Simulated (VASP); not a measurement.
# Li3SiN2 (P4/mmm) in VASP: notebook

Runs on Li3SiN2. Level: PBE. Tasks: single point.

All numbers are computed with VASP 6.6.1; they aren't measurements. Logs are shortened: lines on timing, memory, paths and dates and some standing lists are left out, and cuts for length are marked.

## (1) The cell of the first run

The structure is tetragonal, space group P4/mmm (No. 123). Conventional cell: a = 4.256 Å, b = 4.256 Å, c = 3.539 Å, α = 90.00°, β = 90.00°, γ = 90.00°. Within 2.4 Å of Li (site symmetry 4/mmm) lie 2 N at 1.77 Å and 4 Li at 2.13 Å. Li (site symmetry mmm) has 2 Li at 2.13 Å and 6 N at 2.13 to 2.77 Å and 4 Si at 2.77 Å within 2.8 Å. Si (site symmetry 4/mmm) has 2 N at 1.77 Å within 2.4 Å. N (site symmetry 4/mmm) has 2 Si at 1.77 Å and 4 Li at 2.13 Å within 2.4 Å. N (site symmetry 4/mmm) has 2 Li at 1.77 Å within 2.4 Å.

The cell was generated, and may not be a known phase.

## (2) Single point, PBE

Input file INCAR:

```
SYSTEM = Li3SiN2
  PREC = Accurate
  ENCUT = 520
  EDIFF = 1E-6
  ISMEAR = 0
  SIGMA = 0.1
  LREAL = .False.
  LASPH = .True.
  NELM = 80
  ALGO = Normal
  ISIF = 2
  LWAVE = .False.
  LCHARG = .False.
  GGA = PE
  NBANDS = 20
```

Input file KPOINTS:

```
regular mesh
0
Gamma
  4 4 4
  0 0 0
```

Input file POSCAR:

```
Li3SiN2
1.0
    4.2561432648      0.0000000000      0.0000000000
    0.0000000000      4.2561432648      0.0000000000
    0.0000000000      0.0000000000      3.5391002929
Li Si N
3 1 2
Direct
    0.5000000000      0.5000000000      0.5000000000
    0.0000000000      0.5000000000      0.5000000000
    0.5000000000      0.0000000000      0.5000000000
    0.0000000000      0.0000000000      0.0000000000
    0.0000000000      0.0000000000      0.5000000000
    0.5000000000      0.5000000000      0.0000000000
```

Potentials or basis: VASP PAW PBE potentials, release 64 (Li_sv, Si, N).

Launch:

```sh
$ cat potpaw_PBE.64/Li_sv/POTCAR potpaw_PBE.64/Si/POTCAR potpaw_PBE.64/N/POTCAR > POTCAR
$ mpirun -np 1 vasp_std > vasp.out
```

OUTCAR:

```text
SYSTEM = Li3SiN2
   PREC = Accurate
   ENCUT = 520
   EDIFF = 1E-6
   ISMEAR = 0
   LREAL = .False.
   LASPH = .True.
   NELM = 80
   ISIF = 2
   GGA = PE

 ion  position               nearest neighbor table
   1  0.500  0.500  0.500-   6 1.77   6 1.77   2 2.13   3 2.13   3 2.13   2 2.13
   2  0.000  0.500  0.500-   1 2.13   5 2.13   5 2.13   1 2.13   4 2.77   4 2.77   4 2.77   4 2.77

   3  0.500  0.000  0.500-   1 2.13   5 2.13   1 2.13   5 2.13   4 2.77   4 2.77   4 2.77   4 2.77

   4  0.000  0.000  0.000-   5 1.77   5 1.77   2 2.77   2 2.77   3 2.77   3 2.77   2 2.77   2 2.77
                             3 2.77   3 2.77
   5  0.000  0.000  0.500-   4 1.77   4 1.77   2 2.13   3 2.13   2 2.13   3 2.13
   6  0.500  0.500  0.000-   1 1.77   1 1.77

  LATTYP: Found a simple tetragonal cell.
 ALAT       =     4.2561432648
 C/A-ratio  =     0.8315275292

  Lattice vectors:

 A1 = (   4.2561432648,   0.0000000000,   0.0000000000)
 A2 = (   0.0000000000,   4.2561432648,   0.0000000000)
 A3 = (   0.0000000000,   0.0000000000,   3.5391002929)

Analysis of symmetry for initial positions (statically):
=====================================================================
 Subroutine PRICEL returns:
 Original cell was already a primitive cell.

 Routine SETGRP: Setting up the symmetry group for a
 simple tetragonal supercell.

 Subroutine GETGRP returns: Found 16 space group operations
 (whereof 16 operations were pure point group operations)
 out of a pool of 16 trial point group operations.

The static configuration has the point symmetry D_4h.

Analysis of symmetry for dynamics (positions and initial velocities):
=====================================================================
 Subroutine PRICEL returns:
 Original cell was already a primitive cell.

 Routine SETGRP: Setting up the symmetry group for a
 simple tetragonal supercell.

 Subroutine GETGRP returns: Found 16 space group operations
 (whereof 16 operations were pure point group operations)
 out of a pool of 16 trial point group operations.

The dynamic configuration has the point symmetry D_4h.

 Subroutine INISYM returns: Found 16 space group operations
 (whereof 16 operations are pure point group operations),
 and found     1 'primitive' translations

----------------------------------------------------------------------------------------

[... 94 lines left out ...]
   LREAL  =      F    real-space projection
   EDIFFG = 0.1E-04   stopping-criterion for IOM
   NSW    =      0    number of steps for IOM
   IBRION =     -1    ionic relax: 0-MD 1-quasi-New 2-CG
   NFREE  =      0    steps in history (QN), initial steepest desc. (CG)
   ISIF   =      2    stress and relaxation
   ISYM   =      2    0-nonsym 1-usesym 2-fastsym
   POTIM  = 0.5000    time-step for ionic-motion
   TEBEG  =    0.0;   TEEND  =   0.0 temperature during run
   PSTRESS=    0.0 pullay stress
   NELECT =      23.0000    total number of electrons
   NUPDOWN=      -1.0000    fix difference up-down
   EMIN   =  10.00;   EMAX   =-10.00  energy-range for DOS
   EFERMI =   0.00;   METHOD = LEGACY
   ISMEAR =     0;   SIGMA  =   0.10  broadening in eV -4-tet -1-fermi 0-gaus
   EFERMI_NEDOS =   21; number of points for ismear=-14 and -15
   IALGO  =     38    algorithm
   IMIX   =      4    mixing-type and parameters
     AMIX     =   0.40;   BMIX     =  1.00
     AMIX_MAG =   1.60;   BMIX_MAG =  1.00
  volume/ion in A,a.u.               =      10.68        72.11
  Fermi-wavevector in a.u.,A,eV,Ry     =   1.163257  2.198237 18.410952  1.353167
  Thomas-Fermi vector in A             =   2.299809
   LORBIT       =      0    0 simple, 1 ext, 2 COOP (PROOUT), +10 PAW based schemes
   GGA     = PE    functional components
   LHFCALC =     F    Hartree Fock is set to
   AEXX    =    0.0000 exact exchange contribution
   IVDW    =     0    specifies the selected vdW correction
   LEPSILON=     F    determine dielectric tensor
   LRPA    =     F    only Hartree local field effects (RPA)
 non-spin polarized calculation
 Gauss-broadening in eV      SIGMA  =   0.10
  energy-cutoff  :      520.00
  volume of cell :       64.11
 maximum number of plane-waves:      1744
 NGX is ok and might be reduce to    32

 number of electron      22.9999988 magnetization

 Free energy of the ion-electron system (eV)
  ---------------------------------------------------
  ext. energy  EPLUGINS =         0.00000000
  ---------------------------------------------------
  free energy    TOTEN  =       -26.67105290 eV

  energy without entropy =      -26.66106754  energy(sigma->0) =      -26.66606022

 E-fermi :   4.7270     XC(G=0):  -9.7873

 val. band max:        4.6754486346   @ k =   0.2500   0.0000   0.2500
 cond. band min:       4.7367971502   @ k =   0.5000   0.0000   0.0000
 fundamental gap:      0.0613485157
 Fermi energy:         4.7270448267

 k-point     1 :       0.0000    0.0000    0.0000
  band No.  band energies     occupation
      1     -41.9681      2.00000
      2     -41.9384      2.00000
      3     -40.3510      2.00000
      4     -11.9596      2.00000
      5      -7.4350      2.00000
      6      -2.5332      2.00000
[... 403 lines left out ...]
     19      13.3349      0.00000
     20      15.7066      0.00000

------------------------ aborting loop because EDIFF is reached ----------------------------------------

  FORCE on cell =-STRESS in cart. coord.  units (eV):
  Direction    XX          YY          ZZ          XY          YZ          ZX
  --------------------------------------------------------------------------------------
  -------------------------------------------------------------------------------------
  Total       -0.1167951     -0.1167951      0.1180989      0.0000000      0.0000000      0.0000000
  in kB       -2.9188375     -2.9188375      2.9514209      0.0000000      0.0000000      0.0000000
  external PRESSURE =      -0.9620847 kB  Pullay stress =       0.0000000 kB

 VOLUME and BASIS-vectors are now :
 -----------------------------------------------------------------------------
  energy-cutoff  :      520.00
  volume of cell :       64.11
      direct lattice vectors                 reciprocal lattice vectors
     4.256143265  0.000000000  0.000000000     0.234954497  0.000000000  0.000000000
     0.000000000  4.256143265  0.000000000     0.000000000  0.234954497  0.000000000
     0.000000000  0.000000000  3.539100293     0.000000000  0.000000000  0.282557689

 POSITION                                       TOTAL-FORCE (eV/Angst)
 -----------------------------------------------------------------------------------
      2.12807      2.12807      1.76955         0.000000      0.000000      0.000000
      0.00000      2.12807      1.76955         0.000000      0.000000      0.000000
      2.12807      0.00000      1.76955         0.000000      0.000000      0.000000
      0.00000      0.00000      0.00000         0.000000      0.000000      0.000000
      0.00000      0.00000      1.76955         0.000000      0.000000      0.000000
      2.12807      2.12807      0.00000         0.000000      0.000000      0.000000
 -----------------------------------------------------------------------------------
    total drift:                                0.000000     -0.000000     -0.000000

  FREE ENERGIE OF THE ION-ELECTRON SYSTEM (eV)
  ---------------------------------------------------
  free  energy   TOTEN  =       -26.6710528956 eV

  energy  without entropy=      -26.6610675366  energy(sigma->0) =      -26.66606022
```

OSZICAR:

```text
N       E                     dE             d eps       ncg     rms          rms(c)
DAV:   1     0.118808192632E+03    0.11881E+03   -0.10323E+04   720   0.114E+03
DAV:   2    -0.144075377235E+02   -0.13322E+03   -0.12756E+03   868   0.279E+02
DAV:   3    -0.308299606706E+02   -0.16422E+02   -0.16201E+02  1292   0.715E+01
DAV:   4    -0.314828232134E+02   -0.65286E+00   -0.64724E+00   960   0.159E+01
DAV:   5    -0.315070581750E+02   -0.24235E-01   -0.24233E-01  1068   0.252E+00    0.126E+01
DAV:   6    -0.273283086561E+02    0.41787E+01   -0.37097E+01   812   0.222E+01    0.749E+00
DAV:   7    -0.268065969065E+02    0.52171E+00   -0.62357E+00   864   0.938E+00    0.336E+00
DAV:   8    -0.267008060273E+02    0.10579E+00   -0.63978E-01   952   0.384E+00    0.198E+00
DAV:   9    -0.266712944655E+02    0.29512E-01   -0.10951E-01   968   0.226E+00    0.299E-01
DAV:  10    -0.266708205322E+02    0.47393E-03   -0.85270E-03   992   0.638E-01    0.164E-01
DAV:  11    -0.266710282078E+02   -0.20768E-03   -0.15881E-03  1052   0.230E-01    0.554E-02
DAV:  12    -0.266710504916E+02   -0.22284E-04   -0.18275E-04   996   0.835E-02    0.204E-02
DAV:  13    -0.266710528756E+02   -0.23840E-05   -0.17955E-05   960   0.264E-02    0.285E-03
DAV:  14    -0.266710528956E+02   -0.20055E-07   -0.11456E-06   684   0.681E-03
   1 F= -.26671053E+02 E0= -.26666060E+02  d E =-.998536E-02
```

Run time: 8.9 s. Hardware: 1 thread of Intel Xeon Platinum 8559C (Emerald Rapids), shared host; peak memory 0.17 GiB.

What came out:

```yaml
Free_energy: -26.6711 eV
Band_gap_on_the_k_mesh: zero (an odd number of electrons rules out a gap without spin polarisation)
```

Caveat: the k points lie up to 0.44 Å⁻¹ apart, too coarse for converged energies and pressures of a metal; the cutoff is under 1.25 times the usual one of these potentials, so pressure, stress and relaxed cells hold a basis-set (Pulay) error; an odd number of electrons without spin polarisation forces a metal; a magnetic or distorted state may lie lower.

(Continued in part 2 of 2.)

The gap in the log of VASP goes by the Fermi energy; the results here count the filled bands.